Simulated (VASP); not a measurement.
Wanted: the native input for a VASP 6.6.1 run.

```
Task                   : single point
Functional             : PBE
Dispersion             : D3(BJ)
Potentials or basis    : VASP PAW PBE potentials, release 64 (Ta_pv, Cu)
Cutoff                 : 480 eV
k mesh                 : 4 × 4 × 1
Occupations            : gaussian, width 0.1 eV
Spin                   : no spin polarisation
Dipole correction      : yes
Second try             : not_converged
Further INCAR settings : ALGO = Normal; EDIFF = 1e-06; NBANDS = 108; AMIX = 0.1; BMIX = 0.0001; NELMDL = -8
```

The structure of Ta16Cu lies in POSCAR:

```
Ta16Cu
1.0
    6.5699959905      0.0000000000      0.0000000000
    0.0000000000      6.5699959905      0.0000000000
    0.0000000000      0.0000000000     21.9099229040
Ta Cu
16 1
Direct
    0.2500000000      0.2500000000      0.1825656812
    0.2500000000      0.7500000000      0.1825656812
    0.7500000000      0.2500000000      0.1825656812
    0.7500000000      0.7500000000      0.1825656812
    0.0000000000      0.0000000000      0.2575316683
    0.0000000000      0.5000000000      0.2575316683
    0.5000000000      0.0000000000      0.2575316683
    0.5000000000      0.5000000000      0.2575316683
    0.2500000000      0.2500000000      0.3326484497
    0.2500000000      0.7500000000      0.3326484497
    0.7500000000      0.2500000000      0.3326484497
    0.7500000000      0.7500000000      0.3326484497
    0.0000000000      0.0000000000      0.4020973941
    0.0000000000      0.5000000000      0.4020973941
    0.5000000000      0.0000000000      0.4020973941
    0.5000000000      0.5000000000      0.4020973941
    0.1250000000      0.1250000000      0.5435857970
```

The input as run:

INCAR

```
SYSTEM = Ta16Cu
PREC = Accurate ; ENCUT = 480
EDIFF = 1E-6 ; ISMEAR = 0
SIGMA = 0.1 ; LREAL = .False.
LASPH = .True. ; NELM = 300
ALGO = Normal ; ISIF = 2
LWAVE = .False. ; LCHARG = .True.
LDIPOL = .True. ; IDIPOL = 3
DIPOL = 0.5 0.5 0.308 ; GGA = PE
IVDW = 12 ; LVHAR = .True.
LVACPOTAV = .True. ; NBANDS = 108
GGA_COMPAT = .False. ; NELMDL = -8
AMIX = 0.1 ; BMIX = 1E-4
AMIX_MAG = 0.4 ; BMIX_MAG = 1E-4
KPAR = 4
```

KPOINTS

```
Automatic mesh
0
Gamma
  4 4 1
  0 0 0
```

Potentials or basis: VASP PAW PBE potentials, release 64 (Ta_pv, Cu).

Command:

```console
$ cat potpaw_PBE.64/Ta_pv/POTCAR potpaw_PBE.64/Cu/POTCAR > POTCAR
$ mpirun -np 4 vasp_std > vasp.out
```

It gave:

* Largest force: 1.447 eV/Å
* Band gap on the k mesh: zero (an odd number of electrons rules out a gap without spin polarisation)
* Dispersion energy per atom: -0.403 eV

Caveat: spin-orbit coupling is left out, which moves the levels of the heavy elements.

It took 86 min on 4 MPI ranks on Intel(R) Xeon(R) Platinum 8375C CPU @ 2.90GHz (Ice Lake), with other jobs on the host, peak memory 1 GiB a rank.
